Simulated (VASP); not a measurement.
# Ag (a cell with a defect) in VASP: relaxation of the atoms with PBE

Aim: the relaxation of the atoms of Ag (a cell with a defect) with PBE.

Everything below comes from runs of VASP 6.6.1. Logs are shortened: lines on timing, memory, paths and dates and some standing lists are left out, and cuts for length are marked.

## Step 1: The cell of the first run

The cell holds a defect, 15 atoms: a = 7.184 Å, b = 7.184 Å, c = 7.184 Å, α = 109.47°, β = 109.47°, γ = 109.47°.

## Step 2: Relaxation of the atoms, PBE (atoms taken out)

The input, INCAR:

```
  PREC = Accurate
  ENCUT = 520
  EDIFF = 1E-6
  ISMEAR = 0
  SIGMA = 0.1
  LREAL = Auto
  LASPH = True
  NELM = 80
  ALGO = Normal
  ISIF = 2
  LWAVE = False
  LCHARG = False
  GGA = PE
  IBRION = 2
  NSW = 65
  EDIFFG = -0.025
  LUSENCCL = False
```

The input, KPOINTS:

```
regular mesh
0
Gamma
  5 5 5
```

The input, POSCAR:

```
Ag
1.0
   -4.1474981826      4.1474981826     -4.1474981826
    4.1474981826      4.1474981826      4.1474981826
    4.1474981826     -4.1474981826     -4.1474981826
Ag
15
Direct
    0.0000000000      0.2500000000      0.7500000000
    0.5000000000      0.0000000000      0.5000000000
    0.7500000000      0.5000000000      0.7500000000
    0.2500000000      0.2500000000      0.5000000000
    0.5000000000      0.7500000000      0.7500000000
    0.0000000000      0.5000000000      0.5000000000
    0.7500000000      0.0000000000      0.2500000000
    0.5000000000      0.2500000000      0.2500000000
    0.7500000000      0.7500000000      0.5000000000
    0.0000000000      0.0000000000      0.0000000000
    0.2500000000      0.5000000000      0.2500000000
    0.0000000000      0.7500000000      0.2500000000
    0.7500000000      0.2500000000      0.0000000000
    0.5000000000      0.5000000000      0.0000000000
    0.2500000000      0.7500000000      0.0000000000
```

Potentials or basis: VASP PAW PBE potentials, release 64 (Ag).

Command:

```sh
$ cat potpaw_PBE.64/Ag/POTCAR > POTCAR
$ mpirun -np 1 vasp_std > vasp.out
```

OUTCAR:

```text
PREC = Accurate
   ENCUT = 520
   EDIFF = 1E-6
   ISMEAR = 0
   LREAL = Auto
   LASPH = True
   NELM = 80
   ISIF = 2
   GGA = PE
   IBRION = 2
   NSW = 65
   EDIFFG = -0.025

 ion  position               nearest neighbor table
   1  0.000  0.250  0.750-   3 2.93   4 2.93   6 2.93  10 2.93  11 2.93  13 2.93  14 2.93  15 2.93
                             7 2.93   9 2.93   2 2.93
   2  0.500  0.000  0.500-   1 2.93   3 2.93   4 2.93   5 2.93   7 2.93   8 2.93   9 2.93  13 2.93
                            15 2.93  11 2.93  12 2.93
   3  0.750  0.500  0.750-   1 2.93   5 2.93   6 2.93   9 2.93  10 2.93  12 2.93  13 2.93  14 2.93
                            15 2.93   8 2.93   2 2.93   4 2.93
   4  0.250  0.250  0.500-   1 2.93   2 2.93   3 2.93   5 2.93   6 2.93   8 2.93  11 2.93  14 2.93
                            10 2.93  12 2.93   7 2.93
   5  0.500  0.750  0.750-   2 2.93   3 2.93   7 2.93   9 2.93  10 2.93  13 2.93  14 2.93  15 2.93
                            11 2.93   4 2.93   6 2.93
   6  0.000  0.500  0.500-   1 2.93   3 2.93   4 2.93   5 2.93   9 2.93  11 2.93  12 2.93  15 2.93
                            13 2.93   7 2.93   8 2.93
   7  0.750  0.000  0.250-   1 2.93   2 2.93   4 2.93   6 2.93   8 2.93   9 2.93  10 2.93  12 2.93
                            13 2.93   5 2.93  14 2.93  15 2.93
   8  0.500  0.250  0.250-   2 2.93   3 2.93   4 2.93   6 2.93   7 2.93   9 2.93  11 2.93  13 2.93
                            14 2.93  15 2.93  10 2.93
   9  0.750  0.750  0.500-   1 2.93   2 2.93   3 2.93   5 2.93   6 2.93   7 2.93  10 2.93  12 2.93
                            14 2.93   8 2.93  11 2.93
  10  0.000  0.000  0.000-   1 2.93   4 2.93   7 2.93   8 2.93  11 2.93  12 2.93  13 2.93  15 2.93
                             9 2.93   3 2.93   5 2.93
  11  0.250  0.500  0.250-   2 2.93   4 2.93   5 2.93   6 2.93   8 2.93   9 2.93  12 2.93  14 2.93
                            15 2.93   1 2.93  10 2.93  13 2.93
  12  0.000  0.750  0.250-   2 2.93   4 2.93   6 2.93   7 2.93   9 2.93  10 2.93  11 2.93  15 2.93
                             3 2.93  13 2.93  14 2.93
  13  0.750  0.250  0.000-   1 2.93   3 2.93   6 2.93   7 2.93   8 2.93  10 2.93  11 2.93  12 2.93
                            14 2.93   2 2.93   5 2.93
  14  0.500  0.500  0.000-   3 2.93   5 2.93   7 2.93   8 2.93   9 2.93  11 2.93  12 2.93  13 2.93
                            15 2.93   4 2.93   1 2.93
  15  0.250  0.750  0.000-   2 2.93   5 2.93   7 2.93   8 2.93  10 2.93  11 2.93  12 2.93  14 2.93
                             6 2.93   1 2.93   3 2.93

  LATTYP: Found a body centered cubic cell.
 ALAT       =     8.2949963652

  Lattice vectors:

 A1 = (  -4.1474981826,   4.1474981826,  -4.1474981826)
 A2 = (   4.1474981826,   4.1474981826,   4.1474981826)
 A3 = (   4.1474981826,  -4.1474981826,  -4.1474981826)

Analysis of symmetry for initial positions (statically):
=====================================================================
 Subroutine PRICEL returns:
 Original cell was already a primitive cell.

 Routine SETGRP: Setting up the symmetry group for a
 body centered cubic supercell.

 Subroutine GETGRP returns: Found 48 space group operations
 (whereof  4 operations were pure point group operations)
 out of a pool of 48 trial point group operations.

The static configuration has the point symmetry C_2v.
 The point group associated with its full space group is O_h .

Analysis of symmetry for dynamics (positions and initial velocities):
=====================================================================
 Subroutine PRICEL returns:
 Original cell was already a primitive cell.

 Routine SETGRP: Setting up the symmetry group for a
 body centered cubic supercell.

 Subroutine GETGRP returns: Found 48 space group operations
 (whereof  4 operations were pure point group operations)
 out of a pool of 48 trial point group operations.

The dynamic configuration has the point symmetry C_2v.
 The point group associated with its full space group is O_h .

 Subroutine INISYM returns: Found 48 space group operations
 (whereof  4 operations are pure point group operations),
 and found     1 'primitive' translations

----------------------------------------------------------------------------------------

                                     Primitive cell

  volume of cell :     285.3768

  direct lattice vectors                    reciprocal lattice vectors
    -4.147498183  4.147498183 -4.147498183     0.000000000  0.120554604 -0.120554604
     4.147498183  4.147498183  4.147498183     0.120554604  0.120554604  0.000000000
     4.147498183 -4.147498183 -4.147498183     0.120554604  0.000000000 -0.120554604

  length of vectors
     7.183677577  7.183677577  7.183677577     0.170489956  0.170489956  0.170489956

  position of ions in fractional coordinates (direct lattice)
     0.000000000  0.250000000  0.750000000
     0.500000000  0.000000000  0.500000000
     0.750000000  0.500000000  0.750000000
     0.250000000  0.250000000  0.500000000
     0.500000000  0.750000000  0.750000000
     0.000000000  0.500000000  0.500000000
     0.750000000  0.000000000  0.250000000
     0.500000000  0.250000000  0.250000000
     0.750000000  0.750000000  0.500000000
     0.000000000  0.000000000  0.000000000
     0.250000000  0.500000000  0.250000000
     0.000000000  0.750000000  0.250000000
     0.750000000  0.250000000  0.000000000
     0.500000000  0.500000000  0.000000000
     0.250000000  0.750000000  0.000000000

  ion indices of the primitive-cell ions
   primitive index   ion index
                 1           1
                 2           2
                 3           3
                 4           4
                 5           5
                 6           6
                 7           7
                 8           8
                 9           9
                10          10
                11          11
                12          12
                13          13
                14          14
                15          15

----------------------------------------------------------------------------------------

 KPOINTS: regular mesh

Automatic generation of k-mesh.
 Grid dimensions read from file:
 generate k-points for:    5    5    5

 Generating k-lattice:

  Cartesian coordinates                     Fractional coordinates (reciprocal lattice)
     0.000000000  0.024110921 -0.024110921     0.200000000  0.000000000  0.000000000
     0.024110921  0.024110921  0.000000000     0.000000000  0.200000000  0.000000000
     0.024110921  0.000000000 -0.024110921     0.000000000  0.000000000  0.200000000

  Length of vectors
     0.034097991  0.034097991  0.034097991

  Shift w.r.t. Gamma in fractional coordinates (k-lattice)
     0.000000000  0.000000000  0.000000000

 Subroutine IBZKPT returns following result:
 ===========================================

 Found     10 irreducible k-points:

 Following reciprocal coordinates:
            Coordinates               Weight
  0.000000  0.000000  0.000000      1.000000
  0.200000  0.000000  0.000000     12.000000
  0.400000  0.000000  0.000000     12.000000
  0.200000  0.200000  0.000000     24.000000
  0.400000  0.200000  0.000000     24.000000
  0.200000  0.200000  0.200000      8.000000
 -0.200000  0.200000  0.200000      6.000000
 -0.400000  0.400000  0.200000     24.000000
 -0.400000 -0.400000  0.200000      8.000000
 -0.400000  0.400000  0.400000      6.000000
   k-points           NKPTS =     10   k-points in BZ     NKDIM =     10   number of bands    NBANDS=     99
   number of dos      NEDOS =    301   number of ions     NIONS =     15
   total plane-waves  NPLWV = 157464
   dimension x,y,z NGX =    54 NGY =   54 NGZ =   54
   dimension x,y,z NGXF=   108 NGYF=  108 NGZF=  108
   ions per type =              15
   NGX,Y,Z   is equivalent  to a cutoff of  12.50, 12.50, 12.50 a.u.
   NGXF,Y,Z  is equivalent  to a cutoff of  24.99, 24.99, 24.99 a.u.
 SYSTEM =  unknown system
   PREC   = accura    normal or accurate (medium, high low for compatibility)
   ISTART =      0    job   : 0-new  1-cont  2-samecut
   ICHARG =      2    charge: 1-file 2-atom 10-const
   ISPIN  =      1    spin polarized calculation?
   LNONCOLLINEAR =      F non collinear calculations
   LSORBIT =      F    spin-orbit coupling
   LASPH  =      T    aspherical Exc in radial PAW
   ENCUT  =  520.0 eV  38.22 Ry    6.18 a.u.  13.36 13.36 13.36*2*pi/ulx,y,z
   NELM   =     80;   NELMIN=  2; NELMDL= -5     # of ELM steps
   EDIFF  = 0.1E-05   stopping-criterion for ELM
   LREAL  =      T    real-space projection
   EDIFFG = -.3E-01   stopping-criterion for IOM
   NSW    =     65    number of steps for IOM
   IBRION =      2    ionic relax: 0-MD 1-quasi-New 2-CG
   NFREE  =      1    steps in history (QN), initial steepest desc. (CG)
   ISIF   =      2    stress and relaxation
   ISYM   =      2    0-nonsym 1-usesym 2-fastsym
   POTIM  = 0.5000    time-step for ionic-motion
   TEBEG  =    0.0;   TEEND  =   0.0 temperature during run
   PSTRESS=    0.0 pullay stress
   NELECT =     165.0000    total number of electrons
   NUPDOWN=      -1.0000    fix difference up-down
   EMIN   =  10.00;   EMAX   =-10.00  energy-range for DOS
   EFERMI =   0.00;   METHOD = LEGACY
   ISMEAR =     0;   SIGMA  =   0.10  broadening in eV -4-tet -1-fermi 0-gaus
   EFERMI_NEDOS =   21; number of points for ismear=-14 and -15
   IALGO  =     38    algorithm
   IMIX   =      4    mixing-type and parameters
     AMIX     =   0.40;   BMIX     =  1.00
     AMIX_MAG =   1.60;   BMIX_MAG =  1.00
  volume/ion in A,a.u.               =      19.03       128.39
  Fermi-wavevector in a.u.,A,eV,Ry     =   1.363840  2.577283 25.307629  1.860058
  Thomas-Fermi vector in A             =   2.490207
   LORBIT       =      0    0 simple, 1 ext, 2 COOP (PROOUT), +10 PAW based schemes
   GGA     = PE    functional components
   LHFCALC =     F    Hartree Fock is set to
   AEXX    =    0.0000 exact exchange contribution
   IVDW    =     0    specifies the selected vdW correction
   LEPSILON=     F    determine dielectric tensor
   LRPA    =     F    only Hartree local field effects (RPA)
 conjugate gradient relaxation of ions
 non-spin polarized calculation
 Gauss-broadening in eV      SIGMA  =   0.10
  energy-cutoff  :      520.00
  volume of cell :      285.38
 maximum number of plane-waves:      7726
 NGX is ok and might be reduce to    54

--------------------------------------- Ionic step        1  -------------------------------------------

 number of electron     164.9999908 magnetization

 Free energy of the ion-electron system (eV)
  ---------------------------------------------------
  ext. energy  EPLUGINS =         0.00000000
  ---------------------------------------------------
  free energy    TOTEN  =       -39.94870882 eV

  energy without entropy =      -39.92974610  energy(sigma->0) =      -39.93922746

------------------------ aborting loop because EDIFF is reached ----------------------------------------

  FORCE on cell =-STRESS in cart. coord.  units (eV):
  Direction    XX          YY          ZZ          XY          YZ          ZX
  --------------------------------------------------------------------------------------
  -------------------------------------------------------------------------------------
  Total       -2.2437741     -2.2437741     -2.2437741     -0.0000000     -0.0000000      0.0000000
  in kB      -12.5971155    -12.5971155    -12.5971155     -0.0000000     -0.0000000      0.0000000
  external PRESSURE =     -12.5971155 kB  Pullay stress =       0.0000000 kB
[... 83 lines left out ...]
  energy  without entropy=      -39.9423513704  energy(sigma->0) =      -39.95174324

--------------------------------------- Ionic step        3  -------------------------------------------

 number of electron     164.9999986 magnetization

 Free energy of the ion-electron system (eV)
  ---------------------------------------------------
  ext. energy  EPLUGINS =         0.00000000
  ---------------------------------------------------
  free energy    TOTEN  =       -39.97571563 eV

  energy without entropy =      -39.95704123  energy(sigma->0) =      -39.96637843

 E-fermi :   7.0269     XC(G=0): -11.5044

 val. band max:        6.9862053262   @ k =   0.2000   0.2000   0.0000
 cond. band min:       7.1038136946   @ k =  -0.4000   0.4000   0.4000
 fundamental gap:      0.1176083684
 Fermi energy:         7.0268530660

 k-point     1 :       0.0000    0.0000    0.0000
  band No.  band energies     occupation
      1      -0.1206      2.00000
      2       0.9760      2.00000
      3       1.1273      2.00000
      4       1.1273      2.00000
      5       1.1615      2.00000
      6       1.1615      2.00000
[... 959 lines left out ...]
     93      11.8573      0.00000
     94      11.8573      0.00000
 [bands above 94 left out]

------------------------ aborting loop because EDIFF is reached ----------------------------------------

  FORCE on cell =-STRESS in cart. coord.  units (eV):
  Direction    XX          YY          ZZ          XY          YZ          ZX
  --------------------------------------------------------------------------------------
  -------------------------------------------------------------------------------------
  Total       -2.7526772     -2.7526772     -2.7526772     -0.0000000     -0.0000000      0.0000000
  in kB      -15.4542261    -15.4542261    -15.4542261     -0.0000000     -0.0000000      0.0000000
  external PRESSURE =     -15.4542261 kB  Pullay stress =       0.0000000 kB
[... 30 lines left out ...]
  FREE ENERGIE OF THE ION-ELECTRON SYSTEM (eV)
  ---------------------------------------------------
  free  energy   TOTEN  =       -39.9757156306 eV

  energy  without entropy=      -39.9570412303  energy(sigma->0) =      -39.96637843

 reached required accuracy - stopping structural energy minimisation
```

Wall time 7.9 min (1 × NVIDIA H100 80GB with 1 thread of AMD EPYC 7R13 (Zen 3), shared host); peak memory 1.5 GiB.

Results:

| Item | Value |
| --- | --- |
| Free energy | -39.9757 eV |
| Energy gained by relaxing | 1.8 meV/atom |
| Ionic steps | 3 |
| Pressure after relaxing | -1.5 GPa |
| Band gap on the k mesh | zero (an odd number of electrons rules out a gap without spin polarisation) |

Step by step:
```tsv
step	energy change (eV)	largest force (eV/Å)	pressure (GPa)
1	0.0000	0.1575	-1.26
2	-0.0124	0.1153	-1.36
3	-0.0270	0.0015	-1.55
```

Final structure:
```cif
data_structure
_symmetry_space_group_name_H-M 'P 1'
_symmetry_Int_Tables_number 1
_cell_length_a 7.1837
_cell_length_b 7.1837
_cell_length_c 7.1837
_cell_angle_alpha 109.471
_cell_angle_beta 109.471
_cell_angle_gamma 109.471
_cell_volume 285.38
loop_
_atom_site_label
_atom_site_type_symbol
_atom_site_fract_x
_atom_site_fract_y
_atom_site_fract_z
_atom_site_occupancy
Ag1 Ag 0.00241 0.24759 0.75000 1
Ag2 Ag 0.49759 0.00000 0.50241 1
Ag3 Ag 0.75000 0.50000 0.75000 1
Ag4 Ag 0.25000 0.24759 0.50241 1
Ag5 Ag 0.49759 0.75241 0.75000 1
Ag6 Ag 0.00241 0.50483 0.50241 1
Ag7 Ag 0.75000 0.00000 0.25000 1
Ag8 Ag 0.49759 0.24759 0.24517 1
Ag9 Ag 0.75483 0.75241 0.50241 1
Ag10 Ag 0.00241 0.00000 0.99759 1
Ag11 Ag 0.25000 0.50000 0.25000 1
Ag12 Ag 0.00241 0.75241 0.25483 1
Ag13 Ag 0.74517 0.24759 0.99759 1
Ag14 Ag 0.49759 0.49517 0.99759 1
Ag15 Ag 0.25000 0.75241 0.99759 1
```

Caveat: the cell differs from its parent crystal (atoms taken out).

The gap in the log of VASP goes by the Fermi energy; the results here count the filled bands.